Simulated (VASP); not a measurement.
# Ga4AsP3 (Pm) in VASP: single point with r2SCAN

Aim: the single point of Ga4AsP3 with r2SCAN.

All numbers are computed with VASP 6.6.1; they aren't measurements. Logs are shortened: lines on timing, memory, paths and dates and some standing lists are left out, and cuts for length are marked.

## 1. The cell of the first run

It takes space group Pm (No. 6, monoclinic). The conventional cell has a = 6.397 Å, b = 3.881 Å, c = 6.717 Å, α = 90.00°, β = 90.01°, γ = 90.00°. P (site symmetry m) has 4 Ga at 2.37 to 2.38 Å within 3.1 Å. P (site symmetry m) has 4 Ga at 2.36 to 2.37 Å within 3.1 Å. P (site symmetry m) has 4 Ga at 2.35 to 2.38 Å within 3.1 Å. Within 3.2 Å of As (site symmetry m) lie 4 Ga at 2.42 to 2.45 Å. Within 3.1 Å of Ga (site symmetry m) lie 3 P at 2.36 to 2.37 Å and 1 As at 2.43 Å. Within 3.1 Å of Ga (site symmetry m) lie 2 P at 2.35 to 2.36 Å and 2 As at 2.42 Å. Ga (site symmetry m) has 4 P at 2.37 to 2.38 Å within 3.1 Å. Ga (site symmetry m) has 3 P at 2.37 Å and 1 As at 2.45 Å within 3.1 Å.

## 2. Single point, r2SCAN

The input, POSCAR:

```
Ga4AsP3
1.0
    6.3973822449      0.0000000000      0.0003112478
    0.0000000000      3.8807973677      0.0000000000
    0.0003299387      0.0000000000      6.7169423280
P As Ga
3 1 4
Direct
   -0.0005561977      0.0000000000      0.3307920836
    0.0012390729      0.5000000000      0.8355916805
    0.4997347524      0.5000000000      0.1675334806
    0.5020536499      0.0000000000      0.6660286639
    0.3706092519      0.0000000000      0.3263827276
    0.3708116198      0.5000000000      0.8405320415
    0.8717297021      0.5000000000      0.1666743209
    0.8843781487      0.0000000000      0.6664650014
```

The input, INCAR.step1:

```
SYSTEM = Ga4AsP3
ALGO     = Normal         ! electronic algorithm
EDIFF    = 1E-4           ! SCF threshold, eV
ENCUT    = 520            ! plane-wave cutoff, eV
GGA      = PE             ! functional
ISMEAR   = 0              ! smearing method
LASPH    = .True.         ! aspherical terms in the spheres
LCHARG   = .False.        ! write CHGCAR
LREAL    = .False.        ! projectors in reciprocal space
LWAVE    = .True.         ! write WAVECAR
NBANDS   = 46             ! bands
NELM     = 60             ! most SCF steps
PREC     = Accurate       ! precision mode
SIGMA    = 0.01           ! smearing width, eV
```

The input, INCAR.step2:

```
SYSTEM = Ga4AsP3
ALGO     = Normal         ! electronic algorithm
EDIFF    = 1E-6           ! SCF threshold, eV
ENCUT    = 520            ! plane-wave cutoff, eV
ISIF     = 2              ! what is computed and relaxed
ISMEAR   = 0              ! smearing method
ISTART   = 1            
LASPH    = .True.         ! aspherical terms in the spheres
LCHARG   = .False.        ! write CHGCAR
LMIXTAU  = .True.       
LREAL    = .False.        ! projectors in reciprocal space
LWAVE    = .False.        ! write WAVECAR
METAGGA  = R2SCAN         ! meta-GGA
NBANDS   = 46             ! bands
NELM     = 60             ! most SCF steps
PREC     = Accurate       ! precision mode
SIGMA    = 0.01           ! smearing width, eV
```

The input, KPOINTS:

```
k-points
0
Gamma
  4 6 4
  0 0 0
```

Potentials or basis: VASP PAW PBE potentials, release 64 (P, As, Ga_d).

Launch:

```
$ cat potpaw_PBE.64/P/POTCAR potpaw_PBE.64/As/POTCAR potpaw_PBE.64/Ga_d/POTCAR > POTCAR
$ cp INCAR.step1 INCAR
$ mpirun -np 1 vasp_std > vasp.out
$ cp INCAR.step2 INCAR
$ mpirun -np 1 vasp_std > vasp.out
```

OUTCAR:

```text
SYSTEM = Ga4AsP3
   EDIFF = 1E-6
   ENCUT = 520
   ISIF = 2
   ISMEAR = 0
   ISTART = 1
   LASPH = .True.
   LREAL = .False.
   METAGGA = R2SCAN
   NELM = 60
   PREC = Accurate

 ion  position               nearest neighbor table
   1  0.999  0.000  0.331-   8 2.37   5 2.37   7 2.38   7 2.38
   2  0.001  0.500  0.836-   6 2.36   8 2.37   8 2.37   7 2.37
   3  0.500  0.500  0.168-   6 2.35   5 2.36   5 2.36   7 2.38
   4  0.502  0.000  0.666-   6 2.42   6 2.42   5 2.43   8 2.45
   5  0.371  0.000  0.326-   3 2.36   3 2.36   1 2.37   4 2.43
   6  0.371  0.500  0.841-   3 2.35   2 2.36   4 2.42   4 2.42
   7  0.872  0.500  0.167-   2 2.37   1 2.38   1 2.38   3 2.38
   8  0.884  0.000  0.666-   2 2.37   2 2.37   1 2.37   4 2.45

  LATTYP: Found a simple monoclinic cell.
 ALAT       =     6.3973822525
 B/A-ratio  =     0.6066227114
 C/A-ratio  =     1.0499516945
 COS(beta)  =    -0.0000977727

  Lattice vectors:

 A1 = (   6.3973822449,   0.0000000000,   0.0003112478)
 A2 = (   0.0000000000,  -3.8807973677,   0.0000000000)
 A3 = (  -0.0003299387,   0.0000000000,  -6.7169423280)

Analysis of symmetry for initial positions (statically):
=====================================================================
 Subroutine PRICEL returns:
 Original cell was already a primitive cell.

 Routine SETGRP: Setting up the symmetry group for a
 simple monoclinic supercell.

 Subroutine GETGRP returns: Found  2 space group operations
 (whereof  2 operations were pure point group operations)
 out of a pool of  4 trial point group operations.

The static configuration has the point symmetry C_1h.

Analysis of symmetry for dynamics (positions and initial velocities):
=====================================================================
 Subroutine PRICEL returns:
 Original cell was already a primitive cell.

 Routine SETGRP: Setting up the symmetry group for a
 simple monoclinic supercell.

 Subroutine GETGRP returns: Found  2 space group operations
 (whereof  2 operations were pure point group operations)
 out of a pool of  4 trial point group operations.

The dynamic configuration has the point symmetry C_1h.

 Subroutine INISYM returns: Found  2 space group operations
 (whereof  2 operations are pure point group operations),
 and found     1 'primitive' translations

----------------------------------------------------------------------------------------

                                     Primitive cell

  volume of cell :     166.7612

  direct lattice vectors                    reciprocal lattice vectors
     6.397382245  0.000000000  0.000311248     0.156313937  0.000000000 -0.000007678
     0.000000000  3.880797368  0.000000000     0.000000000  0.257679004  0.000000000
     0.000329939  0.000000000  6.716942328    -0.000007243  0.000000000  0.148877265

  length of vectors
     6.397382252  3.880797368  6.716942336     0.156313937  0.257679004  0.148877265

  position of ions in fractional coordinates (direct lattice)
     0.999443802  0.000000000  0.330792084
     0.001239073  0.500000000  0.835591681
     0.499734752  0.500000000  0.167533481
     0.502053650  0.000000000  0.666028664
     0.370609252  0.000000000  0.326382728
     0.370811620  0.500000000  0.840532041
     0.871729702  0.500000000  0.166674321
     0.884378149  0.000000000  0.666465001

  ion indices of the primitive-cell ions
   primitive index   ion index
                 1           1
                 2           2
                 3           3
                 4           4
                 5           5
                 6           6
                 7           7
                 8           8

----------------------------------------------------------------------------------------

 KPOINTS: k-points

Automatic generation of k-mesh.
 Grid dimensions read from file:
 generate k-points for:    4    6    4

 Generating k-lattice:

  Cartesian coordinates                     Fractional coordinates (reciprocal lattice)
     0.039078484  0.000000000 -0.000001920     0.250000000  0.000000000  0.000000000
     0.000000000  0.042946501  0.000000000     0.000000000  0.166666667  0.000000000
    -0.000001811  0.000000000  0.037219316     0.000000000  0.000000000  0.250000000

  Length of vectors
     0.039078484  0.042946501  0.037219316

  Shift w.r.t. Gamma in fractional coordinates (k-lattice)
     0.000000000  0.000000000  0.000000000

 Subroutine IBZKPT returns following result:
 ===========================================

 Found     40 irreducible k-points:

 Following reciprocal coordinates:
            Coordinates               Weight
  0.000000  0.000000  0.000000      1.000000
  0.250000  0.000000  0.000000      2.000000
  0.500000  0.000000  0.000000      1.000000
  0.000000  0.166667  0.000000      2.000000
  0.250000  0.166667  0.000000      4.000000
  0.500000  0.166667  0.000000      2.000000
[... 16 lines left out ...]
  0.500000  0.333333  0.250000      4.000000
 -0.250000  0.333333  0.250000      4.000000
 [... further k-points ...]
   k-points           NKPTS =     40   k-points in BZ     NKDIM =     40   number of bands    NBANDS=     46
   number of dos      NEDOS =    301   number of ions     NIONS =      8
   total plane-waves  NPLWV =  72000
   dimension x,y,z NGX =    48 NGY =   30 NGZ =   50
   dimension x,y,z NGXF=    96 NGYF=   60 NGZF=  100
   ions per type =               3   1   4
   NGX,Y,Z   is equivalent  to a cutoff of  12.47, 12.85, 12.38 a.u.
   NGXF,Y,Z  is equivalent  to a cutoff of  24.95, 25.70, 24.75 a.u.
 SYSTEM =  Ga4AsP3
   PREC   = accura    normal or accurate (medium, high low for compatibility)
   ISTART =      1    job   : 0-new  1-cont  2-samecut
   ICHARG =      0    charge: 1-file 2-atom 10-const
   ISPIN  =      1    spin polarized calculation?
   LNONCOLLINEAR =      F non collinear calculations
   LSORBIT =      F    spin-orbit coupling
   LASPH  =      T    aspherical Exc in radial PAW
   ENCUT  =  520.0 eV  38.22 Ry    6.18 a.u.  11.89  7.22 12.49*2*pi/ulx,y,z
   NELM   =     60;   NELMIN=  2; NELMDL=  0     # of ELM steps
   EDIFF  = 0.1E-05   stopping-criterion for ELM
   LREAL  =      F    real-space projection
   EDIFFG = 0.1E-04   stopping-criterion for IOM
   NSW    =      0    number of steps for IOM
   IBRION =     -1    ionic relax: 0-MD 1-quasi-New 2-CG
   NFREE  =      0    steps in history (QN), initial steepest desc. (CG)
   ISIF   =      2    stress and relaxation
   ISYM   =      2    0-nonsym 1-usesym 2-fastsym
   POTIM  = 0.5000    time-step for ionic-motion
   TEBEG  =    0.0;   TEEND  =   0.0 temperature during run
   PSTRESS=    0.0 pullay stress
   NELECT =      72.0000    total number of electrons
   NUPDOWN=      -1.0000    fix difference up-down
   EMIN   =  10.00;   EMAX   =-10.00  energy-range for DOS
   EFERMI =   0.00;   METHOD = LEGACY
   ISMEAR =     0;   SIGMA  =   0.01  broadening in eV -4-tet -1-fermi 0-gaus
   EFERMI_NEDOS =   21; number of points for ismear=-14 and -15
   IALGO  =     38    algorithm
   IMIX   =      4    mixing-type and parameters
     AMIX     =   0.40;   BMIX     =  1.00
     AMIX_MAG =   1.60;   BMIX_MAG =  1.00
  volume/ion in A,a.u.               =      20.85       140.67
  Fermi-wavevector in a.u.,A,eV,Ry     =   1.237335  2.338224 20.830498  1.530998
  Thomas-Fermi vector in A             =   2.371907
   LORBIT       =      0    0 simple, 1 ext, 2 COOP (PROOUT), +10 PAW based schemes
   METAGGA = R2SCAN    functional components
   LHFCALC =     F    Hartree Fock is set to
   AEXX    =    0.0000 exact exchange contribution
   IVDW    =     0    specifies the selected vdW correction
   LEPSILON=     F    determine dielectric tensor
   LRPA    =     F    only Hartree local field effects (RPA)
 non-spin polarized calculation
 Gauss-broadening in eV      SIGMA  =   0.01
  energy-cutoff  :      520.00
  volume of cell :      166.76
 maximum number of plane-waves:      4513
   NGX = 23   NGY = 15   NGZ = 25

 number of electron      71.9999983 magnetization

 Free energy of the ion-electron system (eV)
  ---------------------------------------------------
  ext. energy  EPLUGINS =         0.00000000
  ---------------------------------------------------
  free energy    TOTEN  =       -91.31016351 eV

  energy without entropy =      -91.31016351  energy(sigma->0) =      -91.31016351

 E-fermi :   4.5041     XC(G=0): -10.4615

 val. band max:        4.4089697353   @ k =   0.0000   0.0000   0.0000
 cond. band min:       5.8930342077   @ k =   0.0000   0.0000   0.0000
 fundamental gap:      1.4840644724
 Fermi energy:         4.5041313590

 k-point     1 :       0.0000    0.0000    0.0000
  band No.  band energies     occupation
      1     -10.9610      2.00000
      2     -10.9263      2.00000
      3     -10.9128      2.00000
      4     -10.8506      2.00000
      5     -10.8433      2.00000
      6     -10.8265      2.00000
[... 38 lines left out ...]
     45       9.2712      0.00000
     46      10.2120      0.00000

 k-point     2 :       0.2500    0.0000    0.0000
  band No.  band energies     occupation
      1     -10.9578      2.00000
      2     -10.9227      2.00000
      3     -10.9092      2.00000
      4     -10.8500      2.00000
      5     -10.8435      2.00000
      6     -10.8317      2.00000
[... 38 lines left out ...]
     45       9.0681      0.00000
     46       9.8050      0.00000

 k-point     3 :       0.5000    0.0000    0.0000
  band No.  band energies     occupation
      1     -10.9543      2.00000
      2     -10.9211      2.00000
      3     -10.9013      2.00000
      4     -10.8494      2.00000
      5     -10.8456      2.00000
      6     -10.8382      2.00000
[... 1018 lines left out ...]
     45      10.2579      0.00000
     46      10.2966      0.00000

 k-point    24 :      -0.2500    0.3333    0.2500
  band No.  band energies     occupation
      1     -10.9539      2.00000
      2     -10.9410      2.00000
      3     -10.9174      2.00000
      4     -10.8895      2.00000
      5     -10.8275      2.00000
      6     -10.8164      2.00000
[... 38 lines left out ...]
     45      10.2042      0.00000
     46      10.3832      0.00000

 [... further k-points ...]

------------------------ aborting loop because EDIFF is reached ----------------------------------------

  FORCE on cell =-STRESS in cart. coord.  units (eV):
  Direction    XX          YY          ZZ          XY          YZ          ZX
  --------------------------------------------------------------------------------------
  -------------------------------------------------------------------------------------
  Total       -0.0046251      0.0496893      0.0248490      0.0000000      0.0000000      0.0000784
  in kB       -0.0444366      0.4773956      0.2387400      0.0000000      0.0000000      0.0007536
  external PRESSURE =       0.2238997 kB  Pullay stress =       0.0000000 kB

 VOLUME and BASIS-vectors are now :
 -----------------------------------------------------------------------------
  energy-cutoff  :      520.00
  volume of cell :      166.76
      direct lattice vectors                 reciprocal lattice vectors
     6.397382245  0.000000000  0.000311248     0.156313937  0.000000000 -0.000007678
     0.000000000  3.880797368  0.000000000     0.000000000  0.257679004  0.000000000
     0.000329939  0.000000000  6.716942328    -0.000007243  0.000000000  0.148877265

 POSITION                                       TOTAL-FORCE (eV/Angst)
 -----------------------------------------------------------------------------------
      6.39393      0.00000      2.22222        -0.004473      0.000000      0.002014
      0.00820      1.94040      5.61262        -0.006741      0.000000      0.000887
      3.19705      1.94040      1.12547        -0.004076      0.000000     -0.000680
      3.21205      0.00000      4.47383        -0.004904      0.000000      0.003099
      2.37104      0.00000      2.19241        -0.006756      0.000000      0.002627
      2.37250      1.94040      5.64592        -0.005388      0.000000     -0.002398
      5.57684      1.94040      1.11981         0.009361      0.000000      0.002901
      5.65792      0.00000      4.47688         0.022978      0.000000     -0.008450
 -----------------------------------------------------------------------------------
    total drift:                                0.043748      0.000000     -0.011754

  FREE ENERGIE OF THE ION-ELECTRON SYSTEM (eV)
  ---------------------------------------------------
  free  energy   TOTEN  =       -91.3101635102 eV

  energy  without entropy=      -91.3101635102  energy(sigma->0) =      -91.31016351
```

It took 9.5 min on 1 thread of Intel Xeon Platinum 8488C (Sapphire Rapids), shared host; peak memory 0.45 GiB.

What came out:

```
Free energy            : -91.3102 eV
Pressure               : 0.0 GPa
Largest force          : 0.024 eV/Å
Band gap on the k mesh : 1.48 eV
```

Forces in eV/Å, atoms in the order of the input:
```
P   -0.004  0.000  0.002
P   -0.007  0.000  0.001
P   -0.004  0.000 -0.001
As  -0.005  0.000  0.003
Ga  -0.007  0.000  0.003
Ga  -0.005  0.000 -0.002
Ga   0.009  0.000  0.003
Ga   0.023  0.000 -0.008
```

Caveat: the PAW data sets were made with another functional, which shifts forces and pressure a little. A k mesh can miss the band edges.
